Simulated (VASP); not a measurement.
A run of VASP 6.6.1 is set up as follows.

Contents of INCAR:

```
PREC     = Accurate       # precision mode
ENCUT    = 500            # plane-wave cutoff, eV
EDIFF    = 1E-6           # SCF threshold, eV
ISMEAR   = 0              # smearing method
SIGMA    = 0.2            # smearing width, eV
LREAL    = False          # projectors in reciprocal space
LASPH    = True           # aspherical terms in the spheres
NELM     = 120            # most SCF steps
ALGO     = Normal         # electronic algorithm
ISIF     = 2              # what is computed and relaxed
LWAVE    = False          # write WAVECAR
LCHARG   = True           # write CHGCAR
GGA      = PE             # functional
LELF     = True           # ELF
LVHAR    = True         
NBANDS   = 59             # bands
GGA_COMPAT= False
```

The input KPOINTS:

```
Automatic mesh
0
Gamma
  3 3 3
```

The input POSCAR:

```
Ga6GeTe
1.0
    6.0116747161      0.0000000027      0.0000000000
   -3.0058373604      5.2062630221      0.0000000000
    0.0000000000      0.0000000000      5.4419492355
Ga Ge Te
6 1 1
Direct
    0.6688522126      0.8344261063      0.5000000000
    0.1655738937      0.8344261063      0.5000000000
    0.1655738937      0.3311477874      0.5000000000
    0.3340856145      0.1670428072      0.0000000000
    0.8329571928      0.1670428072      0.0000000000
    0.8329571928      0.6659143855      0.0000000000
    0.3333333333      0.6666666667      0.0000000000
    0.6666666667      0.3333333333      0.5000000000
```

Potentials or basis: VASP PAW PBE potentials, release 64 (Ga_d, Ge_d, Te).

Launch:

```console
$ cat potpaw_PBE.64/Ga_d/POTCAR potpaw_PBE.64/Ge_d/POTCAR potpaw_PBE.64/Te/POTCAR > POTCAR
$ mpirun -np 1 vasp_std > vasp.out
```

Task: What does it give for the pressure?

Result: 0.0 GPa.

Task: Estimate the largest force.

Result: 0.058 eV/Å.

Stress tensor (GPa, compression positive):
```
 0.13  0.00  0.00
 0.00  0.13  0.00
 0.00  0.00 -0.20
```

Caveat: the k points lie up to 0.40 Å⁻¹ apart, too coarse for converged energies and pressures of a metal.

Time and hardware: the PBE single point behind this (8 atoms in its input) took 2.1 min on one MPI rank of Intel Xeon (Emerald Rapids). The host was shared, so the time is rough.
